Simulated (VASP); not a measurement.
# Co (Im-3m) in VASP: further runs

Co is run at these levels: PBEsol; tasks: single point, relaxation of cell and atoms.

Everything below comes from runs of VASP 6.6.1. Logs are shortened: lines on timing, memory, paths and dates and some standing lists are left out, and cuts for length are marked.

**1. The cell of the first run**

The structure is cubic, space group Im-3m (No. 229). Conventional cell: a = 2.723 Å, b = 2.723 Å, c = 2.723 Å, α = 90.00°, β = 90.00°, γ = 90.00°. Co (site symmetry m-3m) has 14 Co at 2.36 to 2.72 Å within 3.1 Å.

This isn't the form of Co at room conditions, which is hcp.

**2. Single point, PBEsol**

The input, INCAR:

```
SYSTEM = Co
PREC = Accurate
ENCUT = 520
EDIFF = 1E-7
ISMEAR = 0
SIGMA = 0.1
LREAL = .FALSE.
LASPH = .TRUE.
NELM = 100
ALGO = Fast
ISIF = 2
LWAVE = .FALSE.
LCHARG = .FALSE.
GGA = PS
NBANDS = 10
```

The input, KPOINTS:

```
regular mesh
0
G
  28 28 28
  0 0 0
```

The input, POSCAR:

```
Co
1.0
   -1.3616542872      1.3616542872      1.3616542872
    1.3616542872     -1.3616542872      1.3616542872
    1.3616542872      1.3616542872     -1.3616542872
Co
1
Direct
    0.0000000000      0.0000000000      0.0000000000
```

Potentials or basis: VASP PAW PBE potentials, release 64 (Co).

Run with:

```
> cat potpaw_PBE.64/Co/POTCAR > POTCAR
> mpirun -np 1 vasp_std > vasp.out
```

OUTCAR:

```text
SYSTEM = Co
   PREC = Accurate
   ENCUT = 520
   EDIFF = 1E-7
   ISMEAR = 0
   LREAL = .FALSE.
   LASPH = .TRUE.
   NELM = 100
   ISIF = 2
   GGA = PS

 ion  position               nearest neighbor table
   1  0.000  0.000  0.000-

  LATTYP: Found a body centered cubic cell.
 ALAT       =     2.7233085744

  Lattice vectors:

 A1 = (  -1.3616542872,   1.3616542872,   1.3616542872)
 A2 = (   1.3616542872,  -1.3616542872,   1.3616542872)
 A3 = (   1.3616542872,   1.3616542872,  -1.3616542872)

Analysis of symmetry for initial positions (statically):
=====================================================================
 Subroutine PRICEL returns:
 Original cell was already a primitive cell.

 Routine SETGRP: Setting up the symmetry group for a
 body centered cubic supercell.

 Subroutine GETGRP returns: Found 48 space group operations
 (whereof 48 operations were pure point group operations)
 out of a pool of 48 trial point group operations.

The static configuration has the point symmetry O_h .

Analysis of symmetry for dynamics (positions and initial velocities):
=====================================================================
 Subroutine PRICEL returns:
 Original cell was already a primitive cell.

 Routine SETGRP: Setting up the symmetry group for a
 body centered cubic supercell.

 Subroutine GETGRP returns: Found 48 space group operations
 (whereof 48 operations were pure point group operations)
 out of a pool of 48 trial point group operations.

The dynamic configuration has the point symmetry O_h .

 Subroutine INISYM returns: Found 48 space group operations
 (whereof 48 operations are pure point group operations),
 and found     1 'primitive' translations

----------------------------------------------------------------------------------------

                                     Primitive cell

  volume of cell :      10.0986

  direct lattice vectors                    reciprocal lattice vectors
    -1.361654287  1.361654287  1.361654287     0.000000000  0.367200401  0.367200401
     1.361654287 -1.361654287  1.361654287     0.367200401  0.000000000  0.367200401
     1.361654287  1.361654287 -1.361654287     0.367200401  0.367200401  0.000000000

  length of vectors
     2.358454408  2.358454408  2.358454408     0.519299787  0.519299787  0.519299787

  position of ions in fractional coordinates (direct lattice)
     0.000000000  0.000000000  0.000000000
[... 75 lines left out ...]
   NELM   =    100;   NELMIN=  2; NELMDL= -5     # of ELM steps
   EDIFF  = 0.1E-06   stopping-criterion for ELM
   LREAL  =      F    real-space projection
   EDIFFG = 0.1E-05   stopping-criterion for IOM
   NSW    =      0    number of steps for IOM
   IBRION =     -1    ionic relax: 0-MD 1-quasi-New 2-CG
   NFREE  =      0    steps in history (QN), initial steepest desc. (CG)
   ISIF   =      2    stress and relaxation
   ISYM   =      2    0-nonsym 1-usesym 2-fastsym
   POTIM  = 0.5000    time-step for ionic-motion
   TEBEG  =    0.0;   TEEND  =   0.0 temperature during run
   PSTRESS=    0.0 pullay stress
   NELECT =       9.0000    total number of electrons
   NUPDOWN=      -1.0000    fix difference up-down
   EMIN   =  10.00;   EMAX   =-10.00  energy-range for DOS
   EFERMI =   0.00;   METHOD = LEGACY
   ISMEAR =     0;   SIGMA  =   0.10  broadening in eV -4-tet -1-fermi 0-gaus
   EFERMI_NEDOS =   21; number of points for ismear=-14 and -15
   IALGO  =     68    algorithm
   IMIX   =      4    mixing-type and parameters
     AMIX     =   0.40;   BMIX     =  1.00
     AMIX_MAG =   1.60;   BMIX_MAG =  1.00
  volume/ion in A,a.u.               =      10.10        68.15
  Fermi-wavevector in a.u.,A,eV,Ry     =   1.575441  2.977152 33.769856  2.482014
  Thomas-Fermi vector in A             =   2.676424
   LORBIT       =      0    0 simple, 1 ext, 2 COOP (PROOUT), +10 PAW based schemes
   GGA     = PS    functional components
   LHFCALC =     F    Hartree Fock is set to
   AEXX    =    0.0000 exact exchange contribution
   IVDW    =     0    specifies the selected vdW correction
   LEPSILON=     F    determine dielectric tensor
   LRPA    =     F    only Hartree local field effects (RPA)
 non-spin polarized calculation
 RMM-DIIS sequential band-by-band and
 Gauss-broadening in eV      SIGMA  =   0.10
  energy-cutoff  :      520.00
  volume of cell :       10.10
 maximum number of plane-waves:       280
 NGX is ok and might be reduce to    18
   NGX =  9   NGY =  9   NGZ =  9

 number of electron       8.9999996 magnetization

 Free energy of the ion-electron system (eV)
  ---------------------------------------------------
  ext. energy  EPLUGINS =         0.00000000
  ---------------------------------------------------
  free energy    TOTEN  =        -7.33645680 eV

  energy without entropy =       -7.31558541  energy(sigma->0) =       -7.32602110

 E-fermi :  10.9877     XC(G=0): -14.0207

 val. band max:       10.9876002561   @ k =   0.3571   0.1786   0.0714
 cond. band min:      10.9883529420   @ k =   0.1786   0.1429  -0.0000
 fundamental gap:      0.0007526859
 Fermi energy:        10.9877054565

 k-point     1 :       0.0000    0.0000    0.0000
  band No.  band energies     occupation
      1       1.7512      2.00000
      2       9.0434      2.00000
      3       9.0434      2.00000
      4       9.0434      2.00000
      5      10.7140      1.99989
      6      10.7140      1.99989
      7      37.4758      0.00000
      8      37.4758      0.00000
      9      37.4758      0.00000
     10      43.4705      0.00000
[... 287 lines left out ...]
 k-point    24 :       0.3214    0.0357   -0.0000
  band No.  band energies     occupation
      1       5.5595      2.00000
      2       8.1057      2.00000
      3       9.1604      2.00000
      4      10.5536      2.00000
      5      10.8824      1.86366
      6      11.2354      0.00046
      7      23.7385      0.00000
      8      31.6172      0.00000
      9      34.2300      0.00000
     10      36.8313      0.00000

 [... further k-points ...]
[... 5 lines left out ...]
  --------------------------------------------------------------------------------------
  -------------------------------------------------------------------------------------
  Total       -0.0642519     -0.0642519     -0.0642519      0.0000000      0.0000000     -0.0000000
  in kB      -10.1937902    -10.1937902    -10.1937902      0.0000000      0.0000000     -0.0000000
  external PRESSURE =     -10.1937902 kB  Pullay stress =       0.0000000 kB

 VOLUME and BASIS-vectors are now :
 -----------------------------------------------------------------------------
  energy-cutoff  :      520.00
  volume of cell :       10.10
      direct lattice vectors                 reciprocal lattice vectors
    -1.361654287  1.361654287  1.361654287     0.000000000  0.367200401  0.367200401
     1.361654287 -1.361654287  1.361654287     0.367200401  0.000000000  0.367200401
     1.361654287  1.361654287 -1.361654287     0.367200401  0.367200401  0.000000000

 POSITION                                       TOTAL-FORCE (eV/Angst)
 -----------------------------------------------------------------------------------
      0.00000      0.00000      0.00000         0.000000      0.000000     -0.000000
 -----------------------------------------------------------------------------------
    total drift:                                0.000000      0.000000      0.000000

  FREE ENERGIE OF THE ION-ELECTRON SYSTEM (eV)
  ---------------------------------------------------
  free  energy   TOTEN  =        -7.3364568013 eV

  energy  without entropy=       -7.3155854071  energy(sigma->0) =       -7.32602110
```

stdout:

```text
POSCAR found type information on POSCAR Co
 POSCAR found :  1 types and       1 ions
 scaLAPACK will be used
 -----------------------------------------------------------------------------
|                                                                             |
|                                                                             |
|     You enforced a specific xc type in the INCAR file but a different       |
|     I HOPE YOU KNOW WHAT YOU ARE DOING!                                     |
|                                                                             |
 -----------------------------------------------------------------------------

 LDA part: xc-table for (Slater+PW92), standard interpolation
 POSCAR, INCAR and KPOINTS ok, starting setup
 FFT: planning ... GRIDC
 FFT: planning ... GRID_SOFT
 FFT: planning ... GRID
 WAVECAR not read
 entering main loop
WARNING in EDDRMM: call to ZHEGV failed, returncode =   8  4      8
WARNING in EDDRMM: call to ZHEGV failed, returncode =   6  3      8
WARNING in EDDRMM: call to ZHEGV failed, returncode =   8  4     10
WARNING in EDDRMM: call to ZHEGV failed, returncode =   8  4      9
WARNING in EDDRMM: call to ZHEGV failed, returncode =   6  3      9
WARNING in EDDRMM: call to ZHEGV failed, returncode =   8  4      9
```

It took 2.1 min on 1 thread of Intel Xeon 8259CL, shared host; peak memory 0.18 GiB.

What came out:

* Free energy: -7.3365 eV
* Pressure: -1.0 GPa
* Band gap on the k mesh: zero (an odd number of electrons rules out a gap without spin polarisation)

Caveat: the PAW data sets were made with another functional, which shifts forces and pressure a little; the run has no spin polarisation. Spin polarisation is off, so any magnetic state and its effect on volume and gap are missing.

**3. Relaxation of cell and atoms, PBEsol**

The input, INCAR:

```
SYSTEM = Co
PREC = Accurate ; ENCUT = 600
EDIFF = 1E-6 ; ISMEAR = 0
SIGMA = 0.1 ; LREAL = .FALSE.
LASPH = .TRUE. ; NELM = 100
ALGO = Normal ; ISIF = 3
LWAVE = .FALSE. ; LCHARG = .FALSE.
GGA = PS ; IBRION = 2
NSW = 100 ; EDIFFG = -0.01
```

The input, KPOINTS:

```
Automatic mesh
0
G
  28 28 28
  0 0 0
```

The input, POSCAR:

```
Co
1.0
   -1.3622781696      1.3622781696      1.3622781696
    1.3622781696     -1.3622781696      1.3622781696
    1.3622781696      1.3622781696     -1.3622781696
Co
1
Direct
    0.0000000000      0.0000000000      0.0000000000
```

Potentials or basis: VASP PAW PBE potentials, release 64 (Co).

Run with:

```
> cat potpaw_PBE.64/Co/POTCAR > POTCAR
> mpirun -np 1 vasp_std > vasp.out
```

Run time: 2.6 min. Hardware: 1 thread of Intel Xeon 8259CL, shared host; peak memory 0.2 GiB.

Results (log left out):

* Free energy: -7.3364 eV
* Relaxed volume: 10.06 Å³/atom
* Relaxed cell: a = 2.355 Å, b = 2.355 Å, c = 2.355 Å, α = 109.47°, β = 109.47°, γ = 109.47°
* Space group after relaxing (to 0.1 Å): Im-3m (No. 229)
* Energy gained by relaxing: 0.3 meV/atom
* Ionic steps: 3
* Pressure after relaxing: 0.1 GPa
* Band gap on the k mesh: zero (an odd number of electrons rules out a gap without spin polarisation)

The path:
```csv
step,energy change (eV),largest force (eV/Å),pressure (GPa),volume (Å³)
1,0.0000,0.0000,-1.47,10.11
2,0.0003,0.0000,2.19,9.98
3,-0.0003,0.0000,0.05,10.06
```

Final structure:
```cif
data_structure
_symmetry_space_group_name_H-M 'P 1'
_symmetry_Int_Tables_number 1
_cell_length_a 2.3552
_cell_length_b 2.3552
_cell_length_c 2.3552
_cell_angle_alpha 109.471
_cell_angle_beta 109.471
_cell_angle_gamma 109.471
_cell_volume 10.06
loop_
_atom_site_label
_atom_site_type_symbol
_atom_site_fract_x
_atom_site_fract_y
_atom_site_fract_z
_atom_site_occupancy
Co1 Co 0.00000 0.00000 0.00000 1
```

Levels at points of the mesh, in eV from the Fermi level:
```
           k point  band 1  band 2  band 3  band 4  band 5  band 6  band 7  band 8
(0.00, 0.00, 0.00)   -9.26   -1.96   -1.96   -1.96   -0.28   -0.28   26.53   26.53
(0.50, 0.00, 0.00)   -4.94   -3.17   -0.32   -0.05    0.35    0.98    8.16   19.57
(0.50, 0.50, 0.50)   -4.61   -4.61    0.69    0.69    0.69   10.59   10.59   10.59
```

Caveat: the PAW data sets were made with another functional, which shifts forces and pressure a little; the run has no spin polarisation. Spin polarisation is off, so any magnetic state and its effect on volume and gap are missing.
